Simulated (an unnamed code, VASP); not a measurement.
TePtS: VASP beside the unnamed code

```
Pt S Te
1.0
     3.77339    0.00000    0.00000
    -1.88669    3.26785    0.00000
     0.00000    0.00000   30.10577
Pt S Te
1 1 1
Direct
  0.00000 0.00000 0.30152
  0.33333 0.66667 0.34150
  0.66667 0.33333 0.25382
```

Alike in both runs: task single point; functional HSE06; k mesh 6 × 6 × 1; no spin polarisation.

|  | VASP | unnamed code |
| --- | --- | --- |
| version | VASP 6.6.1 | unnamed code |
| potentials or method | VASP PAW PBE potentials, release 64 (Pt, S, Te) | plane waves, PAW |
| plane-wave cutoff (eV) | 400 | 420 |
| occupations | gaussian, width 0.01 eV | fixed |
| valence electrons in the cell | 22 | 40 |

The unnamed code gave:

```
gap on the k mesh at the Fermi level (eV) : 1.49
rms of the force components (eV/Å)        : 0.138
```

Problem. Estimate VASP's values.

Solution. gap on the k mesh at the Fermi level (eV): 1.48; rms of the force components (eV/Å): 0.158.

Atom by atom the forces differ by 0.020 eV/Å (rms over components). VASP's potentials hold 22 valence electrons a cell and the unnamed code's 40, so a difference there can come from the potentials and not from the codes. The unnamed code's warnings: stress exchange threshold loose, stress scf threshold loose.

Spin-orbit coupling is off throughout.

How long it took:

|  | VASP | unnamed code |
| --- | --- | --- |
| wall time | not given | 49 s |
| run on | 1 core | 2 threads |
| processor | Intel Xeon Platinum 8259CL (Skylake/Cascade Lake) | AMD EPYC 7R13 (Zen 3) |
| GPUs | none | 1 NVIDIA H100 GPU |
| launch command | `mpirun -np 1 vasp_std > vasp.out` | not recorded |

Each time is that of a single run on a shared host, so it is rough. A run may also have computed things that aren't shown. The unnamed code was a development build. These times show the scale of the cost.
